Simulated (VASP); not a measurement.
# GaGe (F-43m) in VASP: relaxation of cell and atoms with PBEsol

Aim: the relaxation of cell and atoms of GaGe with PBEsol.

Everything below comes from runs of VASP 6.6.1. Logs are shortened: lines on timing, memory, paths and dates and some standing lists are left out, and cuts for length are marked.

**1. The cell of the first run**

It takes space group F-43m (No. 216, cubic). The conventional cell has a = 5.710 Å, b = 5.710 Å, c = 5.710 Å, α = 90.00°, β = 90.00°, γ = 90.00°. Ga (site symmetry -43m) has 4 Ge at 2.47 Å within 3.3 Å. Within 3.3 Å of Ge (site symmetry -43m) lie 4 Ga at 2.47 Å.

**2. Relaxation of cell and atoms, PBEsol**

File INCAR:

```
SYSTEM = GaGe
PREC     = Accurate       ! precision mode
ENCUT    = 500            ! plane-wave cutoff, eV
EDIFF    = 1E-7           ! SCF threshold, eV
ISMEAR   = -1             ! smearing method
SIGMA    = 0.05           ! smearing width, eV
LREAL    = .FALSE.        ! projectors in reciprocal space
LASPH    = .TRUE.         ! aspherical terms in the spheres
NELM     = 120            ! most SCF steps
ALGO     = Normal         ! electronic algorithm
ISIF     = 3              ! what is computed and relaxed
LWAVE    = .FALSE.        ! write WAVECAR
LCHARG   = .FALSE.        ! write CHGCAR
GGA      = PS             ! functional
IBRION   = 2              ! ionic algorithm
NSW      = 60             ! ionic steps
EDIFFG   = -0.03          ! ionic threshold
GGA_COMPAT= .FALSE.      
NELMIN   = 4
```

File KPOINTS:

```
regular mesh
0
G
  7 7 7
  0 0 0
```

File POSCAR:

```
GaGe
1.0
    0.0000000000      2.8548386284      2.8548386284
    2.8548386284      0.0000000000      2.8548386284
    2.8548386284      2.8548386284      0.0000000000
Ga Ge
1 1
Direct
    0.0000000000      0.0000000000      0.0000000000
    0.2500000000      0.2500000000      0.2500000000
```

Potentials or basis: VASP PAW PBE potentials, release 64 (Ga_d, Ge_d).

The run is started by

```console
$ cat potpaw_PBE.64/Ga_d/POTCAR potpaw_PBE.64/Ge_d/POTCAR > POTCAR
$ mpirun -np 1 vasp_std > vasp.out
```

OUTCAR:

```text
SYSTEM = GaGe
   PREC = Accurate
   ENCUT = 500
   EDIFF = 1E-7
   ISMEAR = -1
   LREAL = .FALSE.
   LASPH = .TRUE.
   NELM = 120
   ISIF = 3
   GGA = PS
   IBRION = 2
   NSW = 60
   EDIFFG = -0.03
   NELMIN = 4

 ion  position               nearest neighbor table
   1  0.000  0.000  0.000-   2 2.47   2 2.47   2 2.47   2 2.47
   2  0.250  0.250  0.250-   1 2.47   1 2.47   1 2.47   1 2.47

  LATTYP: Found a face centered cubic cell.
 ALAT       =     5.7096772568

  Lattice vectors:

 A1 = (   0.0000000000,   2.8548386284,   2.8548386284)
 A2 = (   2.8548386284,   0.0000000000,   2.8548386284)
 A3 = (   2.8548386284,   2.8548386284,   0.0000000000)

Analysis of symmetry for initial positions (statically):
=====================================================================
 Subroutine PRICEL returns:
 Original cell was already a primitive cell.

 Routine SETGRP: Setting up the symmetry group for a
 face centered cubic supercell.

 Subroutine GETGRP returns: Found 24 space group operations
 (whereof 24 operations were pure point group operations)
 out of a pool of 48 trial point group operations.

The static configuration has the point symmetry T_d .

Analysis of symmetry for dynamics (positions and initial velocities):
=====================================================================
 Subroutine PRICEL returns:
 Original cell was already a primitive cell.

 Routine SETGRP: Setting up the symmetry group for a
 face centered cubic supercell.

 Subroutine GETGRP returns: Found 24 space group operations
 (whereof 24 operations were pure point group operations)
 out of a pool of 48 trial point group operations.

The dynamic configuration has the point symmetry T_d .

 Subroutine INISYM returns: Found 24 space group operations
 (whereof 24 operations are pure point group operations),
 and found     1 'primitive' translations

----------------------------------------------------------------------------------------

                                     Primitive cell

  volume of cell :      46.5345

  direct lattice vectors                    reciprocal lattice vectors
     0.000000000  2.854838628  2.854838628    -0.175141248  0.175141248  0.175141248
     2.854838628  0.000000000  2.854838628     0.175141248 -0.175141248  0.175141248
     2.854838628  2.854838628  0.000000000     0.175141248  0.175141248 -0.175141248

  length of vectors
     4.037351507  4.037351507  4.037351507     0.303353540  0.303353540  0.303353540

  position of ions in fractional coordinates (direct lattice)
     0.000000000  0.000000000  0.000000000
     0.250000000  0.250000000  0.250000000

  ion indices of the primitive-cell ions
   primitive index   ion index
                 1           1
                 2           2

----------------------------------------------------------------------------------------

 KPOINTS: regular mesh

Automatic generation of k-mesh.
 Grid dimensions read from file:
 generate k-points for:    7    7    7

 Generating k-lattice:

  Cartesian coordinates                     Fractional coordinates (reciprocal lattice)
    -0.025020178  0.025020178  0.025020178     0.142857143  0.000000000  0.000000000
     0.025020178 -0.025020178  0.025020178     0.000000000  0.142857143  0.000000000
     0.025020178  0.025020178 -0.025020178     0.000000000  0.000000000  0.142857143

  Length of vectors
     0.043336220  0.043336220  0.043336220

  Shift w.r.t. Gamma in fractional coordinates (k-lattice)
     0.000000000  0.000000000  0.000000000

 Subroutine IBZKPT returns following result:
 ===========================================

 Found     20 irreducible k-points:

 Following reciprocal coordinates:
            Coordinates               Weight
  0.000000  0.000000  0.000000      1.000000
  0.142857  0.000000  0.000000      8.000000
  0.285714  0.000000  0.000000      8.000000
  0.428571  0.000000  0.000000      8.000000
  0.142857  0.142857  0.000000      6.000000
  0.285714  0.142857  0.000000     24.000000
[... 12 lines left out ...]
 -0.428571  0.428571  0.142857     24.000000
 -0.285714  0.428571  0.142857     24.000000
   k-points           NKPTS =     20   k-points in BZ     NKDIM =     20   number of bands    NBANDS=     17
   number of dos      NEDOS =    301   number of ions     NIONS =      2
   total plane-waves  NPLWV =  27000
   dimension x,y,z NGX =    30 NGY =   30 NGZ =   30
   dimension x,y,z NGXF=    60 NGYF=   60 NGZF=   60
   ions per type =               1   1
   NGX,Y,Z   is equivalent  to a cutoff of  12.35, 12.35, 12.35 a.u.
   NGXF,Y,Z  is equivalent  to a cutoff of  24.71, 24.71, 24.71 a.u.
 SYSTEM =  GaGe
   PREC   = accura    normal or accurate (medium, high low for compatibility)
   ISTART =      0    job   : 0-new  1-cont  2-samecut
   ICHARG =      2    charge: 1-file 2-atom 10-const
   ISPIN  =      1    spin polarized calculation?
   LNONCOLLINEAR =      F non collinear calculations
   LSORBIT =      F    spin-orbit coupling
   LASPH  =      T    aspherical Exc in radial PAW
   ENCUT  =  500.0 eV  36.75 Ry    6.06 a.u.   7.36  7.36  7.36*2*pi/ulx,y,z
   NELM   =    120;   NELMIN=  4; NELMDL= -5     # of ELM steps
   EDIFF  = 0.1E-06   stopping-criterion for ELM
   LREAL  =      F    real-space projection
   EDIFFG = -.3E-01   stopping-criterion for IOM
   NSW    =     60    number of steps for IOM
   IBRION =      2    ionic relax: 0-MD 1-quasi-New 2-CG
   NFREE  =      1    steps in history (QN), initial steepest desc. (CG)
   ISIF   =      3    stress and relaxation
   ISYM   =      2    0-nonsym 1-usesym 2-fastsym
   POTIM  = 0.5000    time-step for ionic-motion
   TEBEG  =    0.0;   TEEND  =   0.0 temperature during run
   PSTRESS=    0.0 pullay stress
   NELECT =      27.0000    total number of electrons
   NUPDOWN=      -1.0000    fix difference up-down
   EMIN   =  10.00;   EMAX   =-10.00  energy-range for DOS
   EFERMI =   0.00;   METHOD = LEGACY
   ISMEAR =    -1;   SIGMA  =   0.05  broadening in eV -4-tet -1-fermi 0-gaus
   EFERMI_NEDOS =   21; number of points for ismear=-14 and -15
   IALGO  =     38    algorithm
   IMIX   =      4    mixing-type and parameters
     AMIX     =   0.40;   BMIX     =  1.00
     AMIX_MAG =   1.60;   BMIX_MAG =  1.00
  volume/ion in A,a.u.               =      23.27       157.02
  Fermi-wavevector in a.u.,A,eV,Ry     =   1.365435  2.580299 25.366894  1.864414
  Thomas-Fermi vector in A             =   2.491664
   LORBIT       =      0    0 simple, 1 ext, 2 COOP (PROOUT), +10 PAW based schemes
   GGA     = PS    functional components
   LHFCALC =     F    Hartree Fock is set to
   AEXX    =    0.0000 exact exchange contribution
   IVDW    =     0    specifies the selected vdW correction
   LEPSILON=     F    determine dielectric tensor
   LRPA    =     F    only Hartree local field effects (RPA)
 conjugate gradient relaxation of ions
 non-spin polarized calculation
  energy-cutoff  :      500.00
  volume of cell :       46.53
 maximum number of plane-waves:      1243
 NGX is ok and might be reduce to    30

 number of electron      26.9999984 magnetization

 Free energy of the ion-electron system (eV)
  ---------------------------------------------------
  ext. energy  EPLUGINS =         0.00000000
  ---------------------------------------------------
  free energy    TOTEN  =        -7.90602317 eV

  energy without entropy =       -7.89106716  energy(sigma->0) =       -7.89854516

 E-fermi :   3.2133     XC(G=0):  -9.9464

 val. band max:        3.1812703713   @ k =  -0.2857   0.2857   0.0000
 cond. band min:       3.2372319700   @ k =   0.2857   0.1429   0.0000
 fundamental gap:      0.0559615987
 Fermi energy:         3.2133105130

 k-point     1 :       0.0000    0.0000    0.0000
  band No.  band energies     occupation
      1     -20.6199      2.00000
      2     -20.6199      2.00000
      3     -20.6199      2.00000
      4     -20.5972      2.00000
      5     -20.5972      2.00000
      6     -11.0703      2.00000
[... 9 lines left out ...]
     16       7.7108      0.00000
     17       7.7108      0.00000

 k-point     2 :       0.1429    0.0000    0.0000
  band No.  band energies     occupation
      1     -20.6198      2.00000
      2     -20.6192      2.00000
      3     -20.6192      2.00000
      4     -20.5970      2.00000
      5     -20.5970      2.00000
      6     -11.0765      2.00000
[... 9 lines left out ...]
     16       8.2437      0.00000
     17       8.2437      0.00000

 k-point     3 :       0.2857    0.0000    0.0000
  band No.  band energies     occupation
      1     -20.6197      2.00000
      2     -20.6179      2.00000
      3     -20.6179      2.00000
      4     -20.5965      2.00000
      5     -20.5965      2.00000
      6     -11.0906      2.00000
[... 9 lines left out ...]
     16       8.7730      0.00000
     17       8.7730      0.00000

 k-point     4 :       0.4286    0.0000    0.0000
  band No.  band energies     occupation
      1     -20.6197      2.00000
      2     -20.6170      2.00000
      3     -20.6170      2.00000
      4     -20.5960      2.00000
      5     -20.5960      2.00000
      6     -11.1018      2.00000
[... 9 lines left out ...]
     16       8.7150      0.00000
     17       8.7150      0.00000
[... 263 lines left out ...]
      1     -20.6197      2.00000
      2     -20.6173      2.00000
      3     -20.6149      2.00000
      4     -20.5972      2.00000
      5     -20.5951      2.00000
      6     -11.1093      2.00000
[... 9 lines left out ...]
     16       8.3718      0.00000
     17      10.1694      0.00000

 k-point    19 :      -0.4286    0.4286    0.1429
  band No.  band energies     occupation
      1     -20.6219      2.00000
      2     -20.6154      2.00000
      3     -20.6136      2.00000
      4     -20.5985      2.00000
      5     -20.5939      2.00000
      6     -11.1187      2.00000
[... 9 lines left out ...]
     16       7.4216      0.00000
     17      10.9598      0.00000

 k-point    20 :      -0.2857    0.4286    0.1429
  band No.  band energies     occupation
      1     -20.6199      2.00000
      2     -20.6171      2.00000
      3     -20.6136      2.00000
      4     -20.5977      2.00000
      5     -20.5946      2.00000
      6     -11.1146      2.00000
[... 9 lines left out ...]
     16       9.7737      0.00000
     17      10.2955      0.00000

------------------------ aborting loop because EDIFF is reached ----------------------------------------

  FORCE on cell =-STRESS in cart. coord.  units (eV):
  Direction    XX          YY          ZZ          XY          YZ          ZX
  --------------------------------------------------------------------------------------
  -------------------------------------------------------------------------------------
  Total       -0.0444493     -0.0444493     -0.0444493     -0.0000000      0.0000000     -0.0000000
  in kB       -1.5303850     -1.5303850     -1.5303850     -0.0000000      0.0000000     -0.0000000
  external PRESSURE =      -1.5303850 kB  Pullay stress =       0.0000000 kB

 VOLUME and BASIS-vectors are now :
 -----------------------------------------------------------------------------
  energy-cutoff  :      500.00
  volume of cell :       46.53
      direct lattice vectors                 reciprocal lattice vectors
     0.000000000  2.854838628  2.854838628    -0.175141248  0.175141248  0.175141248
     2.854838628  0.000000000  2.854838628     0.175141248 -0.175141248  0.175141248
     2.854838628  2.854838628  0.000000000     0.175141248  0.175141248 -0.175141248

 POSITION                                       TOTAL-FORCE (eV/Angst)
 -----------------------------------------------------------------------------------
      0.00000      0.00000      0.00000         0.000000     -0.000000      0.000000
      1.42742      1.42742      1.42742        -0.000000      0.000000     -0.000000
 -----------------------------------------------------------------------------------
    total drift:                               -0.000000     -0.000000     -0.000000

  FREE ENERGIE OF THE ION-ELECTRON SYSTEM (eV)
  ---------------------------------------------------
  free  energy   TOTEN  =        -7.9060231661 eV

  energy  without entropy=       -7.8910671636  energy(sigma->0) =       -7.89854516

 reached required accuracy - stopping structural energy minimisation
```

Run time: 20 s. Hardware: 1 thread of Intel Xeon (Emerald Rapids), shared host; peak memory 0.17 GiB.

Results:

```yaml
Free_energy: -7.9060 eV
Pressure_after_relaxing: -0.2 GPa
Band_gap_on_the_k_mesh: zero (an odd number of electrons rules out a gap without spin polarisation)
```

Final structure:
```
Ga Ge
1.0
     0.00000    2.85484    2.85484
     2.85484    0.00000    2.85484
     2.85484    2.85484    0.00000
Ga Ge
1 1
Direct
  0.00000 0.00000 0.00000
  0.25000 0.25000 0.25000
```

Caveat: the relaxation stopped at its first step, so nothing moved; the PAW data sets were made with another functional, which shifts forces and pressure a little; an odd number of electrons without spin polarisation forces a metal; a magnetic or distorted state may lie lower.

The gap in the log of VASP goes by the Fermi energy; the results here count the filled bands.